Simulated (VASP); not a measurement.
# WC (P-6m2) in VASP: relaxation of cell and atoms with PBE+D3(BJ)

Aim: the relaxation of cell and atoms of WC with PBE+D3(BJ).

All numbers are computed with VASP 6.6.1; they aren't measurements. Logs are shortened: lines on timing, memory, paths and dates and some standing lists are left out, and cuts for length are marked.

### 1 The cell of the first run

The structure is hexagonal, space group P-6m2 (No. 187). Conventional cell: a = 2.901 Å, b = 2.901 Å, c = 2.829 Å, α = 90.00°, β = 90.00°, γ = 120.00°. Within 3.0 Å of W (site symmetry -6m2) lie 6 C at 2.19 Å and 8 W at 2.83 to 2.90 Å. C (site symmetry -6m2) has 6 W at 2.19 Å and 8 C at 2.83 to 2.90 Å within 3.0 Å.

### 2 Relaxation of cell and atoms, PBE+D3(BJ)

INCAR

```
ALGO     = Normal         # electronic algorithm
EDIFF    = 1E-6           # SCF threshold, eV
EDIFFG   = -0.005         # ionic threshold
ENCUT    = 600            # plane-wave cutoff, eV
GGA      = PE             # functional
IBRION   = 2              # ionic algorithm
ISIF     = 3              # what is computed and relaxed
ISMEAR   = 0              # smearing method
IVDW     = 12             # dispersion correction
LASPH    = T              # aspherical terms in the spheres
LCHARG   = F              # write CHGCAR
LREAL    = F              # projectors in reciprocal space
LWAVE    = F              # write WAVECAR
NELM     = 100            # most SCF steps
NSW      = 100            # ionic steps
PREC     = Accurate       # precision mode
SIGMA    = 0.1            # smearing width, eV
```

KPOINTS

```
k-points
0
Gamma
  18 18 14
```

POSCAR

```
WC
1.0
    2.9005014360      0.0000000000      0.0000000000
   -1.4502507180      2.5119079273      0.0000000000
    0.0000000000      0.0000000000      2.8290000000
W C
1 1
Direct
    0.0000000000      0.0000000000      0.0000000000
    0.6666666667      0.3333333333      0.5000000000
```

Potentials or basis: VASP PAW PBE potentials, release 64 (W_sv, C).

On the command line:

```console
cat potpaw_PBE.64/W_sv/POTCAR potpaw_PBE.64/C/POTCAR > POTCAR
mpirun -np 1 vasp_std > vasp.out
```

OUTCAR:

```text
EDIFF = 1E-6
   EDIFFG = -0.005
   ENCUT = 600
   GGA = PE
   IBRION = 2
   ISIF = 3
   ISMEAR = 0
   IVDW = 12
   LASPH = T
   LREAL = F
   NELM = 100
   NSW = 100
   PREC = Accurate
 IVDW          = 12

 ion  position               nearest neighbor table
   1  0.000  0.000  0.000-   2 2.19   2 2.19   2 2.19   2 2.19   2 2.19   2 2.19
   2  0.667  0.333  0.500-   1 2.19   1 2.19   1 2.19   1 2.19   1 2.19   1 2.19

  LATTYP: Found a hexagonal cell.
 ALAT       =     2.9005014360
 C/A-ratio  =     0.9753485949

  Lattice vectors:

 A1 = (   2.9005014360,   0.0000000000,   0.0000000000)
 A2 = (  -1.4502507180,   2.5119079273,   0.0000000000)
 A3 = (   0.0000000000,   0.0000000000,   2.8290000000)

Analysis of symmetry for initial positions (statically):
=====================================================================
 Subroutine PRICEL returns:
 Original cell was already a primitive cell.

 Routine SETGRP: Setting up the symmetry group for a
 hexagonal supercell.

 Subroutine GETGRP returns: Found 12 space group operations
 (whereof 12 operations were pure point group operations)
 out of a pool of 24 trial point group operations.

The static configuration has the point symmetry D_3h.

Analysis of symmetry for dynamics (positions and initial velocities):
=====================================================================
 Subroutine PRICEL returns:
 Original cell was already a primitive cell.

 Routine SETGRP: Setting up the symmetry group for a
 hexagonal supercell.

 Subroutine GETGRP returns: Found 12 space group operations
 (whereof 12 operations were pure point group operations)
 out of a pool of 24 trial point group operations.

The dynamic configuration has the point symmetry D_3h.

 Subroutine INISYM returns: Found 12 space group operations
 (whereof 12 operations are pure point group operations),
 and found     1 'primitive' translations

----------------------------------------------------------------------------------------

                                     Primitive cell

  volume of cell :      20.6115

  direct lattice vectors                    reciprocal lattice vectors
     2.900501436  0.000000000  0.000000000     0.344767973  0.199051882  0.000000000
    -1.450250718  2.511907927  0.000000000     0.000000000  0.398103764  0.000000000
     0.000000000  0.000000000  2.829000000     0.000000000  0.000000000  0.353481796

  length of vectors
     2.900501436  2.900501436  2.829000000     0.398103764  0.398103764  0.353481796

  position of ions in fractional coordinates (direct lattice)
     0.000000000  0.000000000  0.000000000
     0.666666667  0.333333333  0.500000000

  ion indices of the primitive-cell ions
   primitive index   ion index
                 1           1
                 2           2

----------------------------------------------------------------------------------------

 KPOINTS: k-points

Automatic generation of k-mesh.
 Grid dimensions read from file:
 generate k-points for:   18   18   14

 Generating k-lattice:

  Cartesian coordinates                     Fractional coordinates (reciprocal lattice)
     0.019153776  0.011058438  0.000000000     0.055555556  0.000000000  0.000000000
     0.000000000  0.022116876  0.000000000     0.000000000  0.055555556  0.000000000
     0.000000000  0.000000000  0.025248700     0.000000000  0.000000000  0.071428571

  Length of vectors
     0.022116876  0.022116876  0.025248700

  Shift w.r.t. Gamma in fractional coordinates (k-lattice)
     0.000000000  0.000000000  0.000000000

 Subroutine IBZKPT returns following result:
 ===========================================

 Found    296 irreducible k-points:

 Following reciprocal coordinates:
            Coordinates               Weight
  0.000000  0.000000  0.000000      1.000000
  0.055556  0.000000  0.000000      6.000000
  0.111111  0.000000  0.000000      6.000000
  0.166667  0.000000  0.000000      6.000000
  0.222222 -0.000000  0.000000      6.000000
  0.277778  0.000000  0.000000      6.000000
[... 16 lines left out ...]
  0.333333  0.111111  0.000000     12.000000
  0.388889  0.111111  0.000000     12.000000
 [... further k-points ...]
   k-points           NKPTS =    296   k-points in BZ     NKDIM =    296   number of bands    NBANDS=     13
   number of dos      NEDOS =    301   number of ions     NIONS =      2
   total plane-waves  NPLWV =  13824
   dimension x,y,z NGX =    24 NGY =   24 NGZ =   24
   dimension x,y,z NGXF=    48 NGYF=   48 NGZF=   48
   ions per type =               1   1
   NGX,Y,Z   is equivalent  to a cutoff of  13.76, 13.76, 14.10 a.u.
   NGXF,Y,Z  is equivalent  to a cutoff of  27.51, 27.51, 28.21 a.u.
 SYSTEM =  unknown system
   PREC   = accura    normal or accurate (medium, high low for compatibility)
   ISTART =      0    job   : 0-new  1-cont  2-samecut
   ICHARG =      2    charge: 1-file 2-atom 10-const
   ISPIN  =      1    spin polarized calculation?
   LNONCOLLINEAR =      F non collinear calculations
   LSORBIT =      F    spin-orbit coupling
   LASPH  =      T    aspherical Exc in radial PAW
   ENCUT  =  600.0 eV  44.10 Ry    6.64 a.u.   5.79  5.79  5.65*2*pi/ulx,y,z
   NELM   =    100;   NELMIN=  2; NELMDL= -5     # of ELM steps
   EDIFF  = 0.1E-05   stopping-criterion for ELM
   LREAL  =      F    real-space projection
   EDIFFG = -.5E-02   stopping-criterion for IOM
   NSW    =    100    number of steps for IOM
   IBRION =      2    ionic relax: 0-MD 1-quasi-New 2-CG
   NFREE  =      1    steps in history (QN), initial steepest desc. (CG)
   ISIF   =      3    stress and relaxation
   ISYM   =      2    0-nonsym 1-usesym 2-fastsym
   POTIM  = 0.5000    time-step for ionic-motion
   TEBEG  =    0.0;   TEEND  =   0.0 temperature during run
   PSTRESS=    0.0 pullay stress
   NELECT =      18.0000    total number of electrons
   NUPDOWN=      -1.0000    fix difference up-down
   EMIN   =  10.00;   EMAX   =-10.00  energy-range for DOS
   EFERMI =   0.00;   METHOD = LEGACY
   ISMEAR =     0;   SIGMA  =   0.10  broadening in eV -4-tet -1-fermi 0-gaus
   EFERMI_NEDOS =   21; number of points for ismear=-14 and -15
   IALGO  =     38    algorithm
   IMIX   =      4    mixing-type and parameters
     AMIX     =   0.40;   BMIX     =  1.00
     AMIX_MAG =   1.60;   BMIX_MAG =  1.00
  volume/ion in A,a.u.               =      10.31        69.55
  Fermi-wavevector in a.u.,A,eV,Ry     =   1.564813  2.957068 33.315762  2.448639
  Thomas-Fermi vector in A             =   2.667381
   LORBIT       =      0    0 simple, 1 ext, 2 COOP (PROOUT), +10 PAW based schemes
   GGA     = PE    functional components
   LHFCALC =     F    Hartree Fock is set to
   AEXX    =    0.0000 exact exchange contribution
   IVDW    =    12    specifies the selected vdW correction
   LEPSILON=     F    determine dielectric tensor
   LRPA    =     F    only Hartree local field effects (RPA)
 conjugate gradient relaxation of ions
 non-spin polarized calculation
 Gauss-broadening in eV      SIGMA  =   0.10
  energy-cutoff  :      600.00
  volume of cell :       20.61
 maximum number of plane-waves:       702
 NGX is ok and might be reduce to    24

--------------------------------------- Ionic step        1  -------------------------------------------

 number of electron      18.0000001 magnetization

 Free energy of the ion-electron system (eV)
  ---------------------------------------------------
  ext. energy  EPLUGINS =         0.00000000
  ---------------------------------------------------
  free energy    TOTEN  =       -22.43633150 eV

  energy without entropy =      -22.43502585  energy(sigma->0) =      -22.43567868

------------------------ aborting loop because EDIFF is reached ----------------------------------------

 Edisp (eV)   -0.93014

 E8    (eV) :    -0.4265

  FORCE on cell =-STRESS in cart. coord.  units (eV):
  Direction    XX          YY          ZZ          XY          YZ          ZX
  --------------------------------------------------------------------------------------
  -------------------------------------------------------------------------------------
  Total       0.21995     0.21995     0.35460    -0.00000     0.00000     0.00000
  in kB      17.09727    17.09727    27.56381    -0.00000     0.00000     0.00000
  external pressure =       20.59 kB  Pullay stress =        0.00 kB
[... 61 lines left out ...]
  energy  without entropy=      -23.3603193877  energy(sigma->0) =      -23.36100101

--------------------------------------- Ionic step        3  -------------------------------------------

 number of electron      18.0000000 magnetization

 Free energy of the ion-electron system (eV)
  ---------------------------------------------------
  ext. energy  EPLUGINS =         0.00000000
  ---------------------------------------------------
  free energy    TOTEN  =       -22.44182386 eV

  energy without entropy =      -22.44050108  energy(sigma->0) =      -22.44116247

 E-fermi :  11.0960     XC(G=0): -13.8098

 val. band max:       11.0615954736   @ k =   0.1111   0.0000   0.3571
 cond. band min:      11.1036868177   @ k =   0.4444  -0.0000   0.5000
 fundamental gap:      0.0420913441
 Fermi energy:        11.0960460077

 k-point     1 :       0.0000    0.0000    0.0000
  band No.  band energies     occupation
      1     -62.8959      2.00000
      2     -26.8757      2.00000
      3     -26.7743      2.00000
      4     -26.7743      2.00000
      5      -3.3597      2.00000
      6       6.7814      2.00000
      7       7.7659      2.00000
      8       7.7659      2.00000
      9      11.1896      0.18566
     10      14.3475      0.00000
     11      14.3475      0.00000
     12      16.7370      0.00000
     13      16.7370      0.00000
[... 353 lines left out ...]
 k-point    24 :       0.3889    0.1111    0.0000
  band No.  band energies     occupation
      1     -62.8371      2.00000
      2     -27.5417      2.00000
      3     -27.0214      2.00000
      4     -26.7635      2.00000
      5       0.0219      2.00000
      6       4.2264      2.00000
      7       7.4895      2.00000
      8       7.5826      2.00000
      9      10.6050      2.00000
     10      12.9334      0.00000
     11      14.6742      0.00000
     12      15.9282      0.00000
     13      18.6449      0.00000

 [... further k-points ...]

------------------------ aborting loop because EDIFF is reached ----------------------------------------

 Edisp (eV)   -0.92534

 E8    (eV) :    -0.4242

  FORCE on cell =-STRESS in cart. coord.  units (eV):
  Direction    XX          YY          ZZ          XY          YZ          ZX
  --------------------------------------------------------------------------------------
  -------------------------------------------------------------------------------------
  Total      -0.00457    -0.00457     0.00739     0.00000     0.00000     0.00000
  in kB      -0.35353    -0.35353     0.57192     0.00000     0.00000     0.00000
  external pressure =       -0.05 kB  Pullay stress =        0.00 kB
[... 17 lines left out ...]
  FREE ENERGIE OF THE ION-ELECTRON SYSTEM (eV)
  ---------------------------------------------------
  free  energy   TOTEN  =       -23.3671663176 eV

  energy  without entropy=      -23.3658435355  energy(sigma->0) =      -23.36650493

 reached required accuracy - stopping structural energy minimisation
```

Wall time 3.1 min (1 thread of Intel Xeon 8259CL, shared host); peak memory 0.25 GiB.

Results:

| Quantity | Value |
| --- | --- |
| Free energy | -23.3672 eV |
| Relaxed volume | 10.36 Å³/atom |
| Relaxed cell | a = 2.905 Å, b = 2.905 Å, c = 2.835 Å, α = 90.00°, β = 90.00°, γ = 120.00° |
| Space group after relaxing (to 0.1 Å) | P-6m2 (No. 187) |
| Energy gained by relaxing | 0.3 meV/atom |
| Ionic steps | 3 |
| Pressure after relaxing | 0.0 GPa |
| Band gap on the k mesh | zero (bands 9 and 10 overlap by 1.21 eV) |
| Dispersion energy per atom | -0.463 eV |

Stress tensor (GPa, compression positive):
```
-0.04  0.00  0.00
 0.00 -0.04  0.00
 0.00  0.00  0.06
```

Step by step:
```csv
step,energy change (eV),largest force (eV/Å),pressure (GPa),volume (Å³)
1,0.0000,0.0000,2.06,20.61
2,0.0048,0.0000,-5.62,21.01
3,-0.0007,0.0000,0.00,20.72
```

Final structure:
```xyz
2
Lattice="2.9045 0.0000 0.0000 -1.4523 2.5154 0.0000 0.0000 0.0000 2.8353" Properties=species:S:1:pos:R:3 pbc="T T T"
W    -1.4523    2.5154    2.8353
C     1.4523    0.8385    1.4177
```

Caveat: spin-orbit coupling is left out, which moves the levels of the heavy elements. Zero-point motion and thermal expansion aren't in these numbers.

The gap in the log of VASP goes by the Fermi energy; the results here count the filled bands.